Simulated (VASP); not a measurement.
Set up this calculation in VASP 6.6.1, as the native input.

- Task: single point
- Functional: PBE
- Potentials or basis: VASP PAW PBE potentials, release 64 (Sc_sv, Tl_d, Pt, N)
- Cutoff: 600 eV
- k mesh: 2 × 2 × 2
- Occupations: gaussian, width 0.15 eV
- Spin: no spin polarisation
- Dipole correction: no
- Further INCAR settings: ALGO = Normal; EDIFF = 1e-06; NBANDS = 40

The structure of ScTl2PtN3 lies in POSCAR:

```
ScTl2PtN3
1.0
    5.8586897161      0.0000000000      0.0000000000
    0.0000000000      5.8586897161      0.0000000000
    0.0000000000      0.0000000000      4.9079762597
Sc Tl Pt N
1 2 1 3
Direct
    0.0000000000      0.0000000000      0.0000000000
    0.0000000000      0.5000000000      0.0000000000
    0.5000000000      0.0000000000      0.0000000000
    0.5000000000      0.5000000000      0.5000000000
    0.5000000000      0.5000000000      0.0000000000
    0.0000000000      0.0000000000      0.6180256420
    0.0000000000      0.0000000000      0.3819743580
```

The cell was generated, and may not be a known phase.

The input as run:

INCAR

```
SYSTEM = ScTl2PtN3
PREC = Accurate
ENCUT = 600
EDIFF = 1E-6
ISMEAR = 0
SIGMA = 0.15
LREAL = .False.
LASPH = .True.
NELM = 120
ALGO = Normal
ISIF = 2
LWAVE = .False.
LCHARG = .False.
GGA = PE
NBANDS = 40
GGA_COMPAT = .False.
```

KPOINTS

```
Automatic mesh
0
Gamma
  2 2 2
  0 0 0
```

Potentials or basis: VASP PAW PBE potentials, release 64 (Sc_sv, Tl_d, Pt, N).

Run with:

```sh
$ cat potpaw_PBE.64/Sc_sv/POTCAR potpaw_PBE.64/Tl_d/POTCAR potpaw_PBE.64/Pt/POTCAR potpaw_PBE.64/N/POTCAR > POTCAR
$ mpirun -np 1 vasp_std > vasp.out
```

Results of the run:

The pressure is 0.5 GPa and the largest force is 0.574 eV/Å. The band gap on the k mesh is zero (bands 31 and 32 overlap by 0.77 eV).

Caveat: the k points lie up to 0.64 Å⁻¹ apart, too coarse for converged energies and pressures of a metal; the standard files for N, O and F lose accuracy on very short bonds; spin-orbit coupling is left out, which moves the levels of the heavy elements.

Wall time 80 s on 1 thread of Intel(R) Xeon(R) Processor (Emerald Rapids), with other jobs on the host, peak memory 0.33 GiB.
